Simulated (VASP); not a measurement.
Runs of VASP 6.6.1 on CdSe (zincblende type). The structure is that of space group F-43m (No. 216), or close to it. The cells are those of the table. 

```csv
cell,k mesh,gap on the mesh (eV),pressure (GPa)
"a = 3.584 Å, angles 60.0°, 2 atoms",12 × 12 × 12,1.22,101.5
"a = 4.249 Å, angles 60.0°, 2 atoms",12 × 12 × 12,0.44,(b)
"a = 3.417 Å, angles 60.0°, 2 atoms",12 × 12 × 12,1.01,181.0
"a = 4.009 Å, angles 60.0°, 2 atoms",12 × 12 × 12,(a),16.2
"a = 3.584 Å, angles 60.0°, 2 atoms",18 × 18 × 18,1.22,101.5
```

Alike in all rows: task single point; level LDA; potentials or basis VASP PAW LDA potentials, release 64 (Cd, Se); no spin polarisation; cutoff (eV) 500; smearing fermi-dirac 0.05 eV.

Question: Fill in the values left out.

Answer: (a) 0.78; (b) 0.5.

Caveats: the cell stands under pressure (at least some runs); semilocal functionals underestimate gaps, and a narrow one can read as zero (at least some runs).

A k mesh can miss the band edges, and the runs leave out spin-orbit coupling on Cd, Se.

Run times: 5 timed runs behind this (LDA single point; inputs of 2 atoms) took 26 to 86 s of wall time each (median 28 s), on one MPI rank of Intel Xeon (Emerald Rapids) or Intel Xeon 8481C. Launch command: `mpirun -np 1 vasp_std > vasp.out`. The hosts were shared with other jobs, which can slow a run.
